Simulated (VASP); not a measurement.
# ZrS2 (P-3m1) in VASP: a series of runs, part 2 of 2

VASP 6.6.1.

### Step 4. Single point, PBE

This run uses another cell than the first one, of 26.50 Å³/atom, 1.115 times its volume.

INCAR

```
SYSTEM = ZrS2
  ALGO = Normal
  EDIFF = 1E-6
  ENCUT = 500
  GGA = PE
  GGA_COMPAT = .False.
  ISIF = 2
  ISMEAR = -1
  LASPH = .True.
  LCHARG = .True.
  LELF = .True.
  LREAL = .False.
  LVHAR = .True.
  LWAVE = .False.
  NBANDS = 19
  NELM = 120
  PREC = Accurate
  SIGMA = 0.05
```

KPOINTS

```
k-points
0
Gamma
  8 8 5
  0 0 0
```

POSCAR

```
ZrS2
1.0
    3.6859793005      0.0000000000      0.0000000000
   -1.8429896502      3.1921517121      0.0000000000
    0.0000000000      0.0000000000      6.7566650166
Zr S
1 2
Direct
    0.0000000000      0.0000000000      0.0000000000
    0.3333333333      0.6666666667      0.2142738768
    0.6666666667      0.3333333333      0.7857261232
```

Potentials or basis: VASP PAW PBE potentials, release 64 (Zr_sv, S).

Run with:

```bash
$ cat potpaw_PBE.64/Zr_sv/POTCAR potpaw_PBE.64/S/POTCAR > POTCAR
$ mpirun -np 1 vasp_std > vasp.out
```

OUTCAR:

```text
SYSTEM = ZrS2
   EDIFF = 1E-6
   ENCUT = 500
   GGA = PE
   ISIF = 2
   ISMEAR = -1
   LASPH = .True.
   LREAL = .False.
   NELM = 120
   PREC = Accurate

 ion  position               nearest neighbor table
   1  0.000  0.000  0.000-   2 2.57   3 2.57   3 2.57   2 2.57   3 2.57   2 2.57
   2  0.333  0.667  0.214-   1 2.57   1 2.57   1 2.57
   3  0.667  0.333  0.786-   1 2.57   1 2.57   1 2.57

  LATTYP: Found a hexagonal cell.
 ALAT       =     3.6859793005
 C/A-ratio  =     1.8330718829

  Lattice vectors:

 A1 = (   3.6859793005,   0.0000000000,   0.0000000000)
 A2 = (  -1.8429896502,   3.1921517121,   0.0000000000)
 A3 = (   0.0000000000,   0.0000000000,   6.7566650166)

Analysis of symmetry for initial positions (statically):
=====================================================================
 Subroutine PRICEL returns:
 Original cell was already a primitive cell.

 Routine SETGRP: Setting up the symmetry group for a
 hexagonal supercell.

 Subroutine GETGRP returns: Found 12 space group operations
 (whereof 12 operations were pure point group operations)
 out of a pool of 24 trial point group operations.

The static configuration has the point symmetry D_3d.

Analysis of symmetry for dynamics (positions and initial velocities):
=====================================================================
 Subroutine PRICEL returns:
 Original cell was already a primitive cell.

 Routine SETGRP: Setting up the symmetry group for a
 hexagonal supercell.

 Subroutine GETGRP returns: Found 12 space group operations
 (whereof 12 operations were pure point group operations)
 out of a pool of 24 trial point group operations.

The dynamic configuration has the point symmetry D_3d.

 Subroutine INISYM returns: Found 12 space group operations
 (whereof 12 operations are pure point group operations),
 and found     1 'primitive' translations

----------------------------------------------------------------------------------------

                                     Primitive cell

  volume of cell :      79.5003

  direct lattice vectors                    reciprocal lattice vectors
     3.685979301  0.000000000  0.000000000     0.271298322  0.156634159  0.000000000
    -1.842989650  3.192151712  0.000000000     0.000000000  0.313268319  0.000000000
     0.000000000  0.000000000  6.756665017     0.000000000  0.000000000  0.148002010

  length of vectors
     3.685979301  3.685979301  6.756665017     0.313268319  0.313268319  0.148002010

  position of ions in fractional coordinates (direct lattice)
     0.000000000  0.000000000  0.000000000
     0.333333333  0.666666667  0.214273877
     0.666666667  0.333333333  0.785726123

  ion indices of the primitive-cell ions
   primitive index   ion index
                 1           1
                 2           2
                 3           3

----------------------------------------------------------------------------------------

 KPOINTS: k-points

Automatic generation of k-mesh.
 Grid dimensions read from file:
 generate k-points for:    8    8    5

 Generating k-lattice:

  Cartesian coordinates                     Fractional coordinates (reciprocal lattice)
     0.033912290  0.019579270  0.000000000     0.125000000 -0.000000000  0.000000000
     0.000000000  0.039158540  0.000000000     0.000000000  0.125000000  0.000000000
     0.000000000  0.000000000  0.029600402     0.000000000  0.000000000  0.200000000

  Length of vectors
     0.039158540  0.039158540  0.029600402

  Shift w.r.t. Gamma in fractional coordinates (k-lattice)
     0.000000000  0.000000000  0.000000000

 Subroutine IBZKPT returns following result:
 ===========================================

 Found     40 irreducible k-points:

 Following reciprocal coordinates:
            Coordinates               Weight
  0.000000  0.000000  0.000000      1.000000
  0.125000  0.000000  0.000000      6.000000
  0.250000  0.000000  0.000000      6.000000
  0.375000  0.000000  0.000000      6.000000
  0.500000  0.000000  0.000000      3.000000
  0.125000  0.125000  0.000000      6.000000
[... 16 lines left out ...]
 -0.125000  0.500000  0.200000     12.000000
  0.250000  0.250000  0.200000     12.000000
 [... further k-points ...]
   k-points           NKPTS =     40   k-points in BZ     NKDIM =     40   number of bands    NBANDS=     19
   number of dos      NEDOS =    301   number of ions     NIONS =      3
   total plane-waves  NPLWV =  39200
   dimension x,y,z NGX =    28 NGY =   28 NGZ =   50
   dimension x,y,z NGXF=    56 NGYF=   56 NGZF=  100
   ions per type =               1   2
   NGX,Y,Z   is equivalent  to a cutoff of  12.63, 12.63, 12.30 a.u.
   NGXF,Y,Z  is equivalent  to a cutoff of  25.26, 25.26, 24.60 a.u.
 SYSTEM =  ZrS2
   PREC   = accura    normal or accurate (medium, high low for compatibility)
   ISTART =      0    job   : 0-new  1-cont  2-samecut
   ICHARG =      2    charge: 1-file 2-atom 10-const
   ISPIN  =      1    spin polarized calculation?
   LNONCOLLINEAR =      F non collinear calculations
   LSORBIT =      F    spin-orbit coupling
   LASPH  =      T    aspherical Exc in radial PAW
   ENCUT  =  500.0 eV  36.75 Ry    6.06 a.u.   6.72  6.72 12.32*2*pi/ulx,y,z
   NELM   =    120;   NELMIN=  2; NELMDL= -5     # of ELM steps
   EDIFF  = 0.1E-05   stopping-criterion for ELM
   LREAL  =      F    real-space projection
   EDIFFG = 0.1E-04   stopping-criterion for IOM
   NSW    =      0    number of steps for IOM
   IBRION =     -1    ionic relax: 0-MD 1-quasi-New 2-CG
   NFREE  =      0    steps in history (QN), initial steepest desc. (CG)
   ISIF   =      2    stress and relaxation
   ISYM   =      2    0-nonsym 1-usesym 2-fastsym
   POTIM  = 0.5000    time-step for ionic-motion
   TEBEG  =    0.0;   TEEND  =   0.0 temperature during run
   PSTRESS=    0.0 pullay stress
   NELECT =      24.0000    total number of electrons
   NUPDOWN=      -1.0000    fix difference up-down
   EMIN   =  10.00;   EMAX   =-10.00  energy-range for DOS
   EFERMI =   0.00;   METHOD = LEGACY
   ISMEAR =    -1;   SIGMA  =   0.05  broadening in eV -4-tet -1-fermi 0-gaus
   EFERMI_NEDOS =   21; number of points for ismear=-14 and -15
   IALGO  =     38    algorithm
   IMIX   =      4    mixing-type and parameters
     AMIX     =   0.40;   BMIX     =  1.00
     AMIX_MAG =   1.60;   BMIX_MAG =  1.00
  volume/ion in A,a.u.               =      26.50       178.83
  Fermi-wavevector in a.u.,A,eV,Ry     =   1.098219  2.075333 16.409784  1.206085
  Thomas-Fermi vector in A             =   2.234593
   LORBIT       =      0    0 simple, 1 ext, 2 COOP (PROOUT), +10 PAW based schemes
   GGA     = PE    functional components
   LHFCALC =     F    Hartree Fock is set to
   AEXX    =    0.0000 exact exchange contribution
   IVDW    =     0    specifies the selected vdW correction
   LEPSILON=     F    determine dielectric tensor
   LRPA    =     F    only Hartree local field effects (RPA)
 non-spin polarized calculation
  energy-cutoff  :      500.00
  volume of cell :       79.50
 maximum number of plane-waves:      2034
 NGX is ok and might be reduce to    28
   NGX = 13   NGY = 13   NGZ = 25

 number of electron      24.0000001 magnetization

 Free energy of the ion-electron system (eV)
  ---------------------------------------------------
  ext. energy  EPLUGINS =         0.00000000
  ---------------------------------------------------
  free energy    TOTEN  =       -21.44135142 eV

  energy without entropy =      -21.44135063  energy(sigma->0) =      -21.44135102

 E-fermi :   3.5023     XC(G=0):  -8.6432

 val. band max:        2.9340438256   @ k =   0.0000   0.0000   0.0000
 cond. band min:       4.0806628300   @ k =   0.5000   0.0000   0.4000
 fundamental gap:      1.1466190044
 Fermi energy:         3.5022656749

 k-point     1 :       0.0000    0.0000    0.0000
  band No.  band energies     occupation
      1     -45.9637      2.00000
      2     -24.0177      2.00000
      3     -23.8685      2.00000
      4     -23.8685      2.00000
      5      -9.4345      2.00000
      6      -8.2346      2.00000
[... 11 lines left out ...]
     18       8.5214      0.00000
     19       9.1002      0.00000

 k-point     2 :       0.1250    0.0000    0.0000
  band No.  band energies     occupation
      1     -45.9612      2.00000
      2     -24.0098      2.00000
      3     -23.9055      2.00000
      4     -23.8765      2.00000
      5      -9.2822      2.00000
      6      -8.2619      2.00000
[... 476 lines left out ...]
 k-point    24 :       0.2500    0.2500    0.2000
  band No.  band energies     occupation
      1     -45.9461      2.00000
      2     -24.0672      2.00000
      3     -23.9739      2.00000
      4     -23.9609      2.00000
      5      -8.3654      2.00000
      6      -8.3266      2.00000
[... 11 lines left out ...]
     18      10.8717      0.00000
     19      11.5766      0.00000

 [... further k-points ...]
[... 5 lines left out ...]
  --------------------------------------------------------------------------------------
  -------------------------------------------------------------------------------------
  Total       -0.0237900     -0.0237900     -0.0005323     -0.0000000      0.0000000      0.0000000
  in kB       -0.4794418     -0.4794418     -0.0107281     -0.0000000      0.0000000      0.0000000
  external PRESSURE =      -0.3232039 kB  Pullay stress =       0.0000000 kB

 VOLUME and BASIS-vectors are now :
 -----------------------------------------------------------------------------
  energy-cutoff  :      500.00
  volume of cell :       79.50
      direct lattice vectors                 reciprocal lattice vectors
     3.685979301  0.000000000  0.000000000     0.271298322  0.156634159  0.000000000
    -1.842989650  3.192151712  0.000000000     0.000000000  0.313268319  0.000000000
     0.000000000  0.000000000  6.756665017     0.000000000  0.000000000  0.148002010

 POSITION                                       TOTAL-FORCE (eV/Angst)
 -----------------------------------------------------------------------------------
      0.00000      0.00000      0.00000        -0.000000      0.000000      0.000000
     -0.00000      2.12810      1.44778         0.000000      0.000000      0.008402
      1.84299      1.06405      5.30889         0.000000     -0.000000     -0.008402
 -----------------------------------------------------------------------------------
    total drift:                               -0.000000     -0.000000      0.000000

  FREE ENERGIE OF THE ION-ELECTRON SYSTEM (eV)
  ---------------------------------------------------
  free  energy   TOTEN  =       -21.4413514236 eV

  energy  without entropy=      -21.4413506255  energy(sigma->0) =      -21.44135102
```

Run time: 45 s. Hardware: 1 thread of Intel Xeon 6975P-C, shared host; peak memory 0.21 GiB.

What came out:

```yaml
Free_energy: -21.4414 eV
Pressure: 0.0 GPa
Largest_force: 0.008 eV/Å
Band_gap_on_the_k_mesh: 1.15 eV, indirect (least direct gap 1.69 eV)
```

Forces in eV/Å, atoms in the order of the input:
```
Zr   0.000  0.000  0.000
S    0.000  0.000  0.008
S    0.000  0.000 -0.008
```

Caveat: this functional lacks dispersion, which binds the layers, so the pressure and a relaxed spacing across them are unreliable. A k mesh can miss the band edges.

### Step 5. The runs side by side

```csv
cell,smearing,gap on the mesh (eV),pressure (GPa),largest force (eV/Å)
"a = 3.691, b = 3.691, c = 6.041 Å, angles 90.0, 90.0, 120.0°, 3 atoms",gaussian 0.028 eV,1.06,0.5,0.05
"a = 3.691, b = 3.691, c = 6.041 Å, angles 90.0, 90.0, 120.0°, 3 atoms",gaussian 0.011 eV,1.06,0.5,0.05
"a = 3.686, b = 3.686, c = 6.757 Å, angles 90.0, 90.0, 120.0°, 3 atoms",fermi-dirac 0.05 eV,1.15,0.0,0.01
```

Alike in all rows: task single point; level PBE; potentials or basis VASP PAW PBE potentials, release 64 (Zr_sv, S); no spin polarisation; k mesh 8 × 8 × 5; cutoff (eV) 500.

Caveats: this functional lacks dispersion, which binds the layers, so the pressure and a relaxed spacing across them are unreliable.

Absolute energies hang on the potentials; compare differences alone.
